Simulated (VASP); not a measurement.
# Ru (P6_3/mmc) in VASP: further runs

Ru is run at these levels: PBEsol; tasks: single point.

Program: VASP 6.6.1. These are calculated values, not measurements. Logs are shortened: lines on timing, memory, paths and dates and some standing lists are left out, and cuts for length are marked.

## Step 1: The cell of the first run

Symmetry: P6_3/mmc, No. 194, hexagonal system. The conventional cell has a = 2.787 Å, b = 2.787 Å, c = 4.282 Å, α = 90.00°, β = 90.00°, γ = 120.00°. Ru (site symmetry -6m2) has 12 Ru at 2.68 to 2.79 Å within 3.5 Å.

## Step 2: Single point, PBEsol (strain +0.030 along x and y, +0.000 along z)

INCAR reads:

```
SYSTEM = Ru
ALGO = Fast ; EDIFF = 1E-6
ENCUT = 520 ; GGA = PS
ISIF = 2 ; ISMEAR = 0
LASPH = .TRUE. ; LCHARG = .TRUE.
LELF = .TRUE. ; LREAL = .FALSE.
LVHAR = .TRUE. ; LWAVE = .FALSE.
NBANDS = 21 ; NELM = 100
PREC = Accurate ; SIGMA = 0.15
```

KPOINTS reads:

```
k-points
0
G
  21 21 12
  0 0 0
```

POSCAR reads:

```
Ru
1.0
    2.7869733142      0.0000000000      0.0000000000
   -1.3934866571      2.4135896898      0.0000000000
    0.0000000000      0.0000000000      4.2819000000
Ru
2
Direct
    0.3333333333      0.6666666667      0.2500000000
    0.6666666667      0.3333333333      0.7500000000
```

Potentials or basis: VASP PAW PBE potentials, release 64 (Ru_pv).

Command:

```console
cat potpaw_PBE.64/Ru_pv/POTCAR > POTCAR
mpirun -np 1 vasp_std > vasp.out
```

OUTCAR:

```text
SYSTEM = Ru
   EDIFF = 1E-6
   ENCUT = 520
   GGA = PS
   ISIF = 2
   ISMEAR = 0
   LASPH = .TRUE.
   LREAL = .FALSE.
   NELM = 100
   PREC = Accurate

 ion  position               nearest neighbor table
   1  0.333  0.667  0.250-   2 2.68   2 2.68   2 2.68   2 2.68   2 2.68   2 2.68
   2  0.667  0.333  0.750-   1 2.68   1 2.68   1 2.68   1 2.68   1 2.68   1 2.68

  LATTYP: Found a hexagonal cell.
 ALAT       =     2.7869733142
 C/A-ratio  =     1.5363979189

  Lattice vectors:

 A1 = (   2.7869733142,   0.0000000000,   0.0000000000)
 A2 = (  -1.3934866571,   2.4135896898,   0.0000000000)
 A3 = (   0.0000000000,   0.0000000000,   4.2819000000)

Analysis of symmetry for initial positions (statically):
=====================================================================
 Subroutine PRICEL returns:
 Original cell was already a primitive cell.

 Routine SETGRP: Setting up the symmetry group for a
 hexagonal supercell.

 Subroutine GETGRP returns: Found 24 space group operations
 (whereof 12 operations were pure point group operations)
 out of a pool of 24 trial point group operations.

The static configuration has the point symmetry D_3d.
 The point group associated with its full space group is D_6h.

Analysis of symmetry for dynamics (positions and initial velocities):
=====================================================================
 Subroutine PRICEL returns:
 Original cell was already a primitive cell.

 Routine SETGRP: Setting up the symmetry group for a
 hexagonal supercell.

 Subroutine GETGRP returns: Found 24 space group operations
 (whereof 12 operations were pure point group operations)
 out of a pool of 24 trial point group operations.

The dynamic configuration has the point symmetry D_3d.
 The point group associated with its full space group is D_6h.

 Subroutine INISYM returns: Found 24 space group operations
 (whereof 12 operations are pure point group operations),
 and found     1 'primitive' translations

----------------------------------------------------------------------------------------

                                     Primitive cell

  volume of cell :      28.8027

  direct lattice vectors                    reciprocal lattice vectors
     2.786973314  0.000000000  0.000000000     0.358812191  0.207160315  0.000000000
    -1.393486657  2.413589690  0.000000000     0.000000000  0.414320630  0.000000000
     0.000000000  0.000000000  4.281900000     0.000000000  0.000000000  0.233541185

  length of vectors
     2.786973314  2.786973314  4.281900000     0.414320630  0.414320630  0.233541185

  position of ions in fractional coordinates (direct lattice)
     0.333333333  0.666666667  0.250000000
     0.666666667  0.333333333  0.750000000

  ion indices of the primitive-cell ions
   primitive index   ion index
                 1           1
                 2           2

----------------------------------------------------------------------------------------

 KPOINTS: k-points

Automatic generation of k-mesh.
 Grid dimensions read from file:
 generate k-points for:   21   21   12

 Generating k-lattice:

  Cartesian coordinates                     Fractional coordinates (reciprocal lattice)
     0.017086295  0.009864777  0.000000000     0.047619048  0.000000000  0.000000000
     0.000000000  0.019729554  0.000000000     0.000000000  0.047619048  0.000000000
     0.000000000  0.000000000  0.019461765     0.000000000  0.000000000  0.083333333

  Length of vectors
     0.019729554  0.019729554  0.019461765

  Shift w.r.t. Gamma in fractional coordinates (k-lattice)
     0.000000000  0.000000000  0.000000000

 Subroutine IBZKPT returns following result:
 ===========================================

 Found    336 irreducible k-points:

 Following reciprocal coordinates:
            Coordinates               Weight
  0.000000  0.000000  0.000000      1.000000
  0.047619  0.000000  0.000000      6.000000
  0.095238  0.000000  0.000000      6.000000
  0.142857  0.000000  0.000000      6.000000
  0.190476  0.000000  0.000000      6.000000
  0.238095 -0.000000  0.000000      6.000000
[... 16 lines left out ...]
  0.142857  0.095238  0.000000     12.000000
  0.190476  0.095238  0.000000     12.000000
 [... further k-points ...]
   k-points           NKPTS =    336   k-points in BZ     NKDIM =    336   number of bands    NBANDS=     21
   number of dos      NEDOS =    301   number of ions     NIONS =      2
   total plane-waves  NPLWV =  18432
   dimension x,y,z NGX =    24 NGY =   24 NGZ =   32
   dimension x,y,z NGXF=    48 NGYF=   48 NGZF=   64
   ions per type =               2
   NGX,Y,Z   is equivalent  to a cutoff of  14.32, 14.32, 12.42 a.u.
   NGXF,Y,Z  is equivalent  to a cutoff of  28.63, 28.63, 24.85 a.u.
 SYSTEM =  Ru
   PREC   = accura    normal or accurate (medium, high low for compatibility)
   ISTART =      0    job   : 0-new  1-cont  2-samecut
   ICHARG =      2    charge: 1-file 2-atom 10-const
   ISPIN  =      1    spin polarized calculation?
   LNONCOLLINEAR =      F non collinear calculations
   LSORBIT =      F    spin-orbit coupling
   LASPH  =      T    aspherical Exc in radial PAW
   ENCUT  =  520.0 eV  38.22 Ry    6.18 a.u.   5.18  5.18  7.96*2*pi/ulx,y,z
   NELM   =    100;   NELMIN=  2; NELMDL= -5     # of ELM steps
   EDIFF  = 0.1E-05   stopping-criterion for ELM
   LREAL  =      F    real-space projection
   EDIFFG = 0.1E-04   stopping-criterion for IOM
   NSW    =      0    number of steps for IOM
   IBRION =     -1    ionic relax: 0-MD 1-quasi-New 2-CG
   NFREE  =      0    steps in history (QN), initial steepest desc. (CG)
   ISIF   =      2    stress and relaxation
   ISYM   =      2    0-nonsym 1-usesym 2-fastsym
   POTIM  = 0.5000    time-step for ionic-motion
   TEBEG  =    0.0;   TEEND  =   0.0 temperature during run
   PSTRESS=    0.0 pullay stress
   NELECT =      28.0000    total number of electrons
   NUPDOWN=      -1.0000    fix difference up-down
   EMIN   =  10.00;   EMAX   =-10.00  energy-range for DOS
   EFERMI =   0.00;   METHOD = LEGACY
   ISMEAR =     0;   SIGMA  =   0.15  broadening in eV -4-tet -1-fermi 0-gaus
   EFERMI_NEDOS =   21; number of points for ismear=-14 and -15
   IALGO  =     68    algorithm
   IMIX   =      4    mixing-type and parameters
     AMIX     =   0.40;   BMIX     =  1.00
     AMIX_MAG =   1.60;   BMIX_MAG =  1.00
  volume/ion in A,a.u.               =      14.40        97.19
  Fermi-wavevector in a.u.,A,eV,Ry     =   1.621748  3.064658 35.784208  2.630065
  Thomas-Fermi vector in A             =   2.715473
   LORBIT       =      0    0 simple, 1 ext, 2 COOP (PROOUT), +10 PAW based schemes
   GGA     = PS    functional components
   LHFCALC =     F    Hartree Fock is set to
   AEXX    =    0.0000 exact exchange contribution
   IVDW    =     0    specifies the selected vdW correction
   LEPSILON=     F    determine dielectric tensor
   LRPA    =     F    only Hartree local field effects (RPA)
 non-spin polarized calculation
 RMM-DIIS sequential band-by-band and
 Gauss-broadening in eV      SIGMA  =   0.15
  energy-cutoff  :      520.00
  volume of cell :       28.80
 maximum number of plane-waves:       790
 NGX is ok and might be reduce to    24

 number of electron      28.0000001 magnetization

 Free energy of the ion-electron system (eV)
  ---------------------------------------------------
  ext. energy  EPLUGINS =         0.00000000
  ---------------------------------------------------
  free energy    TOTEN  =       -20.17673916 eV

  energy without entropy =      -20.15598886  energy(sigma->0) =      -20.16636401

 E-fermi :  11.6627     XC(G=0): -13.9163

 val. band max:       11.6615957377   @ k =   0.2857   0.0000   0.0000
 cond. band min:      11.6674215897   @ k =   0.2857   0.0476   0.0000
 fundamental gap:      0.0058258519
 Fermi energy:        11.6626865540

 k-point     1 :       0.0000    0.0000    0.0000
  band No.  band energies     occupation
      1     -31.7782      2.00000
      2     -31.0011      2.00000
      3     -31.0011      2.00000
      4     -30.8352      2.00000
      5     -30.8352      2.00000
      6     -30.7719      2.00000
[... 13 lines left out ...]
     20      22.0048      0.00000
     21      22.0329      0.00000

 k-point     2 :       0.0476    0.0000    0.0000
  band No.  band energies     occupation
      1     -31.7717      2.00000
      2     -31.0133      2.00000
      3     -31.0055      2.00000
      4     -30.8482      2.00000
      5     -30.8366      2.00000
      6     -30.7754      2.00000
[... 13 lines left out ...]
     20      22.0047      0.00000
     21      22.0321      0.00000

 k-point     3 :       0.0952    0.0000    0.0000
  band No.  band energies     occupation
      1     -31.7524      2.00000
      2     -31.0489      2.00000
      3     -31.0184      2.00000
      4     -30.8858      2.00000
      5     -30.8410      2.00000
      6     -30.7859      2.00000
[... 13 lines left out ...]
     20      22.0047      0.00000
     21      22.0298      0.00000

 k-point     4 :       0.1429    0.0000    0.0000
  band No.  band energies     occupation
      1     -31.7213      2.00000
      2     -31.1048      2.00000
      3     -31.0381      2.00000
      4     -30.9441      2.00000
      5     -30.8483      2.00000
      6     -30.8034      2.00000
[... 13 lines left out ...]
     20      22.0046      0.00000
     21      22.0265      0.00000

 k-point     5 :       0.1905    0.0000    0.0000
  band No.  band energies     occupation
      1     -31.6796      2.00000
      2     -31.1762      2.00000
      3     -31.0626      2.00000
      4     -31.0170      2.00000
      5     -30.8581      2.00000
      6     -30.8276      2.00000
[... 13 lines left out ...]
     20      22.0045      0.00000
     21      22.0227      0.00000

 k-point     6 :       0.2381   -0.0000    0.0000
  band No.  band energies     occupation
      1     -31.6293      2.00000
      2     -31.2568      2.00000
      3     -31.0974      2.00000
      4     -31.0895      2.00000
      5     -30.8697      2.00000
      6     -30.8582      2.00000
[... 13 lines left out ...]
     20      22.0163      0.00000
     21      25.0790      0.00000

 k-point     7 :       0.2857    0.0000    0.0000
  band No.  band energies     occupation
      1     -31.5728      2.00000
      2     -31.3394      2.00000
      3     -31.1779      2.00000
      4     -31.1163      2.00000
      5     -30.8945      2.00000
      6     -30.8821      2.00000
[... 13 lines left out ...]
     20      22.0130      0.00000
     21      23.7378      0.00000
[... 291 lines left out ...]
      1     -31.5405      2.00000
      2     -31.3833      2.00000
      3     -31.3673      2.00000
      4     -31.1862      2.00000
      5     -31.0331      2.00000
      6     -30.9225      2.00000
[... 13 lines left out ...]
     20      23.0773      0.00000
     21      23.7904      0.00000

 k-point    21 :       0.4762    0.0476    0.0000
  band No.  band energies     occupation
      1     -31.5528      2.00000
      2     -31.3779      2.00000
      3     -31.3670      2.00000
      4     -31.1904      2.00000
      5     -31.0465      2.00000
      6     -30.9246      2.00000
[... 13 lines left out ...]
     20      23.3623      0.00000
     21      23.5989      0.00000

 k-point    22 :       0.0952    0.0952    0.0000
  band No.  band energies     occupation
      1     -31.7031      2.00000
      2     -31.1249      2.00000
      3     -31.0715      2.00000
      4     -30.9579      2.00000
      5     -30.8604      2.00000
      6     -30.8138      2.00000
[... 13 lines left out ...]
     20      22.0045      0.00000
     21      22.0249      0.00000

 k-point    23 :       0.1429    0.0952    0.0000
  band No.  band energies     occupation
      1     -31.6623      2.00000
      2     -31.1846      2.00000
      3     -31.1211      2.00000
      4     -31.0034      2.00000
      5     -30.8760      2.00000
      6     -30.8379      2.00000
[... 13 lines left out ...]
     20      22.0045      0.00000
     21      22.0219      0.00000

 k-point    24 :       0.1905    0.0952    0.0000
  band No.  band energies     occupation
      1     -31.6128      2.00000
      2     -31.2570      2.00000
      3     -31.1750      2.00000
      4     -31.0512      2.00000
      5     -30.8923      2.00000
      6     -30.8685      2.00000
[... 13 lines left out ...]
     20      22.0083      0.00000
     21      22.0475      0.00000

 [... further k-points ...]

------------------------ aborting loop because EDIFF is reached ----------------------------------------

  FORCE on cell =-STRESS in cart. coord.  units (eV):
  Direction    XX          YY          ZZ          XY          YZ          ZX
  --------------------------------------------------------------------------------------
  -------------------------------------------------------------------------------------
  Total       -4.4544775     -4.4544775     -2.9481874     -0.0000000      0.0000000      0.0000000
  in kB     -247.7847520   -247.7847520   -163.9958635     -0.0000000      0.0000000      0.0000000
  external PRESSURE =    -219.8551225 kB  Pullay stress =       0.0000000 kB

 VOLUME and BASIS-vectors are now :
 -----------------------------------------------------------------------------
  energy-cutoff  :      520.00
  volume of cell :       28.80
      direct lattice vectors                 reciprocal lattice vectors
     2.786973314  0.000000000  0.000000000     0.358812191  0.207160315  0.000000000
    -1.393486657  2.413589690  0.000000000     0.000000000  0.414320630  0.000000000
     0.000000000  0.000000000  4.281900000     0.000000000  0.000000000  0.233541185

 POSITION                                       TOTAL-FORCE (eV/Angst)
 -----------------------------------------------------------------------------------
     -0.00000      1.60906      1.07048         0.000000      0.000000      0.000000
      1.39349      0.80453      3.21143        -0.000000     -0.000000      0.000000
 -----------------------------------------------------------------------------------
    total drift:                               -0.000000      0.000000     -0.000000

  FREE ENERGIE OF THE ION-ELECTRON SYSTEM (eV)
  ---------------------------------------------------
  free  energy   TOTEN  =       -20.1767391630 eV

  energy  without entropy=      -20.1559888585  energy(sigma->0) =      -20.16636401
```

Run time: 3 min. Hardware: 1 thread of Intel Xeon Platinum 8259CL at 2.50GHz (Skylake/Cascade Lake), shared host; peak memory 0.27 GiB.

Results:

| Item | Value |
| --- | --- |
| Free energy | -20.1767 eV |
| Pressure | -22.0 GPa |
| Band gap on the k mesh | zero (bands 14 and 15 overlap by 2.86 eV) |

Stress tensor (GPa, compression positive):
```
-24.78   0.00   0.00
  0.00 -24.78   0.00
  0.00   0.00 -16.40
```

Levels at points of the mesh, in eV from the Fermi level:
| k point | band 11 | band 12 | band 13 | band 14 | band 15 | band 16 | band 17 | band 18 |
| --- | --- | --- | --- | --- | --- | --- | --- | --- |
| (0.00, 0.00, 0.00) | -1.98 | -1.73 | -1.73 | -1.49 | -1.49 | 1.08 | 1.08 | 1.50 |
| (0.00, 0.00, 0.50) | -2.65 | -2.65 | -2.41 | -2.41 | 0.51 | 0.51 | 0.51 | 0.51 |

Caveat: the cell differs from its parent crystal (strain +0.030 along x and y, +0.000 along z); the stress differs along the axes, from -25 to -16 GPa; the PAW data sets were made with another functional, which shifts forces and pressure a little.

(Continued in part 2 of 2.)
